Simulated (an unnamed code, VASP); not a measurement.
**Al in VASP and in the unnamed code**

```xyz
1
Lattice="0.0000 2.0250 2.0250 2.0250 0.0000 2.0250 2.0250 2.0250 0.0000" Properties=species:S:1:pos:R:3 pbc="T T T"
Al    0.0000    0.0000    0.0000
```

Alike in both runs: task relaxation of cell and atoms; functional PBE; k mesh 32 × 32 × 32; occupations gaussian, width 0.1 eV; no spin polarisation.

|  | VASP | unnamed code |
| --- | --- | --- |
| version | VASP 6.6.1 | unnamed code |
| potentials or method | VASP PAW PBE potentials, release 64 (Al) | scalar-relativistic, plane waves, PAW |
| plane-wave cutoff (eV) | 600 | 420 |
| valence electrons in the cell | 3 | 3 |

|  | VASP | unnamed code | unnamed code less VASP |
| --- | --- | --- | --- |
| gap on the k mesh at the Fermi level, each at its own relaxed structure (eV) | none | none | - |
| relaxed volume (Å³/atom) | 16.48 | 16.49 | +0.009 |
| relaxed length of the cell vector where the two differ most in proportion (Å) | 2.857 | 2.857 | +0.0005 |

A gap of «none» marks a metal or a gap that the smearing closes.

How long it took:

|  | VASP | unnamed code |
| --- | --- | --- |
| wall time | not given | 4.8 s |
| run on | 1 core | 4 threads |
| processor | Intel Xeon Platinum 8488C (Sapphire Rapids) | Intel Xeon Platinum 8488C (Sapphire Rapids) |
| launch command | `mpirun -np 1 vasp_std > vasp.out` | `dft run input.yaml --threads 4 --pin off --max-ram 12288MiB --backend cpu --events-out ev --progress --plain --runs-dir out` |

Each time is that of a single run on a host shared with other jobs, which can slow it. The unnamed code's time covers its whole relaxation, of 4 steps. The unnamed code was a development build. These times show the scale of the cost.
